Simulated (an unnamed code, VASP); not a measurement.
## CsO: VASP beside the unnamed code

```
Cs O
1.0
    -2.10697    3.13463    3.57057
     2.10697   -3.13463    3.57057
     2.10697    3.13463   -3.57057
Cs O
2 2
Cartesian
  0.0000 0.0000 1.7853
  0.0000 0.0000 5.3559
  0.0000 3.8869 0.0000
  0.0000 2.3823 0.0000
```

Change from the starting cell: strain -0.025 along x and y, -0.050 along z, atoms carried along.

Alike in both runs: task single point; functional LDA; k mesh 8 × 8 × 8; occupations gaussian, width 0.05 eV; no spin polarisation.

|  | VASP | unnamed code |
| --- | --- | --- |
| version | VASP 6.6.1 | unnamed code |
| potentials or method | VASP PAW LDA potentials, release 64 (Cs_sv, O) | scalar-relativistic, plane waves, PAW |
| plane-wave cutoff (eV) | 520 | 420 |
| valence electrons in the cell | 30 | 30 |

|  | VASP | unnamed code | unnamed code less VASP |
| --- | --- | --- | --- |
| gap on the k mesh at the Fermi level (eV) | 1.74 | 1.75 | +0.010 |
| least direct gap on the mesh (eV) | 1.92 | 1.93 | +0.009 |
| pressure (GPa) | 0.2 | -0.3 | -0.53 |
| traceless stress, the component that is largest in VASP (GPa) | -1.63 | -1.93 | -0.299 |
| rms of the force components (eV/Å) | 0.245 | 0.353 | +0.1079 |

LDA's correlation is that of Perdew and Zunger in VASP and of Perdew and Wang (1992) in the unnamed code. Atom by atom the forces differ by 0.109 eV/Å (rms over components).

Spin-orbit coupling is off throughout.

Run times:

- unnamed code: 12 s of wall time on 1 thread of an Arm Neoverse V2, started by `dft run input.yaml --threads 1 --pin off --max-ram 2560MiB --backend cpu --events-out ev --progress --plain --runs-dir out`.

Each run was timed once on a host shared with other jobs, which can slow it. A run may also have computed things that aren't shown. The unnamed code was a development build. These times show the scale of the cost.
